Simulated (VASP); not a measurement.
A run of VASP 6.6.1:

File INCAR:

```
ALGO = Normal
EDIFF = 1E-6
ENCUT = 500
GGA = PE
GGA_COMPAT = False
ISIF = 2
ISMEAR = 0
LASPH = True
LCHARG = False
LREAL = False
LWAVE = False
NBANDS = 20
NELM = 120
PREC = Accurate
SIGMA = 0.2
```

KPOINTS

```
k-points
0
Gamma
  4 4 4
```

The input POSCAR:

```
AsSe3
1.0
    5.1026698750      0.0000000000      0.0000000000
    0.0000000000      5.1026698750      0.0000000000
    0.0000000000      0.0000000000      5.1026698750
As Se
1 3
Direct
    0.0000000000      0.0000000000      0.0000000000
    0.5000000000      0.0000000000      0.0000000000
    0.0000000000      0.5000000000      0.0000000000
    0.0000000000      0.0000000000      0.5000000000
```

Potentials or basis: VASP PAW PBE potentials, release 64 (As, Se).

Run with:

```bash
$ cat potpaw_PBE.64/As/POTCAR potpaw_PBE.64/Se/POTCAR > POTCAR
$ mpirun -np 1 vasp_std > vasp.out
```

Hardware: 1 thread of Intel(R) Xeon(R) Platinum 8488C (Sapphire Rapids), with other jobs on the host.

Question: Estimate the wall time of this run.

Answer: Wall time 28 s on 1 thread of Intel(R) Xeon(R) Platinum 8488C (Sapphire Rapids) (shared host), peak memory 0.24 GiB. Counts: scf iterations 12, k points 10.
